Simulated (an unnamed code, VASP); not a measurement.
# Ga4TeO: VASP beside the unnamed code

Contents of INCAR:

```
SYSTEM = Ga4TeO
PREC = Accurate
ENCUT = 520
EDIFF = 1E-6
ISMEAR = 0
SIGMA = 0.1
LREAL = .FALSE.
LASPH = .TRUE.
NELM = 60
ALGO = Normal
ISIF = 2
LWAVE = .FALSE.
LCHARG = .FALSE.
GGA = PE
NBANDS = 41
```

File KPOINTS:

```
regular mesh
0
G
  4 4 4
  0 0 0
```

Contents of POSCAR:

```
Ga4TeO
1.0
    2.6982115800     -4.6768102700      0.0000000000
    2.6982115800      4.6768102700      0.0000000000
    0.0000000000      0.0000000000      4.3731824300
Ga Te O
4 1 1
Direct
    0.1700774500      0.8299225500      0.0000000000
    0.8299225500      0.1700774500      0.0000000000
    0.0000000000      0.5000000000      0.5000000000
    0.5000000000      0.0000000000      0.5000000000
    0.0000000000      0.0000000000      0.5000000000
    0.5000000000      0.5000000000      0.0000000000
```

Input for the unnamed code:

```yaml
crystal:
  lattice:
    - [2.69821158, -4.67681027, 0.0]
    - [2.69821158, 4.67681027, 0.0]
    - [0.0, 0.0, 4.37318243]
  atoms:
    - { symbol: Ga, position: [0.17007745, 0.82992255, 0.0] }
    - { symbol: Ga, position: [0.82992255, 0.17007745, 0.0] }
    - { symbol: Ga, position: [0.0, 0.5, 0.5] }
    - { symbol: Ga, position: [0.5, 0.0, 0.5] }
    - { symbol: Te, position: [0.0, 0.0, 0.5] }
    - { symbol: O, position: [0.5, 0.5, 0.0] }
basis:
  ecutwfc: 420
kpoints:
  mp_grid: { grid: [4, 4, 4] }
hamiltonian:
  xc: pbe
scf:
  occupations: { method: gaussian, width: 0.1 }
  lower_state_search: "off"
output:
  forces: true
  stress: true
  eigenvalues: true
```

Change from the starting cell: species swapped into the CeGaCu4 type (Cmmm, No. 65).

Alike in both runs: task single point; functional PBE; k mesh 4 × 4 × 4; occupations gaussian, width 0.1 eV; no spin polarisation.

|  | VASP | unnamed code |
| --- | --- | --- |
| version | VASP 6.6.1 | unnamed code |
| potentials or method | VASP PAW PBE potentials, release 64 (Ga_d, Te, O) | scalar-relativistic, plane waves, PAW |
| plane-wave cutoff (eV) | 520 | 420 |
| valence electrons in the cell | 64 | 74 |

|  | VASP | unnamed code | unnamed code less VASP |
| --- | --- | --- | --- |
| gap on the k mesh at the Fermi level (eV) | none | none | - |
| pressure (GPa) | 11.6 | 11.4 | -0.13 |
| traceless stress, the component that is largest in VASP (GPa) | -8.73 | -8.67 | +0.054 |
| rms of the force components (eV/Å) | 0.487 | 0.484 | -0.0031 |

Atom by atom the forces differ by 0.003 eV/Å (rms over components). A gap of «none» marks a metal or a gap that the smearing closes. VASP's potentials hold 64 valence electrons a cell and the unnamed code's 74, so a difference there can come from the potentials and not from the codes.

Neither program's run includes spin-orbit coupling.

Time and hardware:

|  | VASP | unnamed code |
| --- | --- | --- |
| wall time | not given | 6.8 s |
| run on | 1 core | 1 thread |
| processor | Intel Xeon Platinum 8259CL (Skylake/Cascade Lake) | Arm Neoverse V1 |
| launch command | `mpirun -np 1 vasp_std > vasp.out` | `dft run input.yaml --threads 1 --pin off --max-ram 2560MiB --backend cpu --events-out ev --progress --plain --runs-dir out` |

Each time is that of a single run on a host shared with other jobs, which can slow it. A time includes anything else that the run computed. The unnamed code was a development build.
